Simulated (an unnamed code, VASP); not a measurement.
**One calculation of TiO2, two programs**

Contents of INCAR:

```
PREC = Accurate
ENCUT = 520
EDIFF = 1E-6
ISMEAR = 0
SIGMA = 0.05
LREAL = False
LASPH = True
NELM = 150
ALGO = Normal
ISIF = 2
LWAVE = False
LCHARG = False
LMAXMIX = 4
LDAU = True
LDAUTYPE = 2
LDAUL = 2 -1
LDAUU = 4 0
LDAUJ = 0 0
LDAUPRINT = 1
GGA = PE
NBANDS = 33
```

The input KPOINTS:

```
regular mesh
0
Gamma
  6 6 6
```

Contents of POSCAR:

```
TiO2
1.0
    2.7135409263     -2.7136163321     -0.0202485480
    2.7135409263      2.7136163321     -0.0202485480
   -2.6767287785      0.0000000000      4.9358366747
Ti O
2 4
Direct
    0.1250069486      0.8749930514      0.2500000000
    0.8749930514      0.1250069486      0.7500000000
    0.3240875128      0.0741107881      0.6481847475
    0.6759124872      0.9258892119      0.3518152525
    0.9258892119      0.6759124872      0.8518152525
    0.0741107881      0.3240875128      0.1481847475
```

Input for the unnamed code:

```yaml
crystal:
  lattice:
    - [2.7135409263, -2.7136163321, -0.020248548]
    - [2.7135409263, 2.7136163321, -0.020248548]
    - [-2.6767287785, 0.0, 4.9358366747]
  atoms:
    - { symbol: Ti, position: [0.1250069486, 0.8749930514, 0.25] }
    - { symbol: Ti, position: [0.8749930514, 0.1250069486, 0.75] }
    - { symbol: O, position: [0.3240875128, 0.0741107881, 0.6481847475] }
    - { symbol: O, position: [0.6759124872, 0.9258892119, 0.3518152525] }
    - { symbol: O, position: [0.9258892119, 0.6759124872, 0.8518152525] }
    - { symbol: O, position: [0.0741107881, 0.3240875128, 0.1481847475] }
basis:
  ecutwfc: 520.0
kpoints:
  mp_grid: { grid: [6, 6, 6] }
hamiltonian:
  xc: pbe
  pseudopotentials: { kind: paw, paw: { folder: soft_1 } }
  hubbard: { sites: [{ species: Ti, l: d, u_eff: 4.0 }] }
scf:
  occupations: { method: gaussian, width: 0.05 }
output:
  forces: true
  stress: true
  eigenvalues: true
```

Alike in both runs: task single point; functional PBE; k mesh 6 × 6 × 6; occupations gaussian, width 0.05 eV; no spin polarisation; Hubbard terms Ti d U = 4.0 eV.

```csv
,VASP,unnamed code
version,VASP 6.6.1,unnamed code
potentials or method,"VASP PAW PBE potentials, release 64 (Ti_sv, O)","scalar-relativistic, plane waves, PAW"
plane-wave cutoff (eV),520,520
valence electrons in the cell,48,48
```

|  | VASP | unnamed code | unnamed code less VASP |
| --- | --- | --- | --- |
| gap on the k mesh at the Fermi level (eV) | 2.75 | 2.75 | -0.007 |
| least direct gap on the mesh (eV) | 2.96 | 2.94 | -0.026 |
| pressure (GPa) | 4.5 | 0.4 | -4.07 |
| traceless stress, the component that is largest in VASP (GPa) | 6.13 | 5.98 | -0.153 |
| rms of the force components (eV/Å) | 0.515 | 0.424 | -0.0910 |

The programs project onto different local orbitals, so the same U acts differently, and such runs can settle in different states. Atom by atom the forces differ by 0.091 eV/Å (rms over components).

Cost of the runs:

|  | unnamed code | VASP |
| --- | --- | --- |
| wall time | 8 s | not given |
| run on | 4 threads | 1 core |
| processor | Arm Neoverse N1 | Intel Xeon 8259CL |
| launch command | `dft run input.yaml --threads 4 --pin off --max-ram 8192MiB --backend cpu --events-out ev --progress --plain --runs-dir out` | `mpirun -np 1 vasp_std > vasp.out` |

Each run was timed once on a host shared with other jobs, which can slow it. A time includes anything else that the run computed. The unnamed code was a development build.
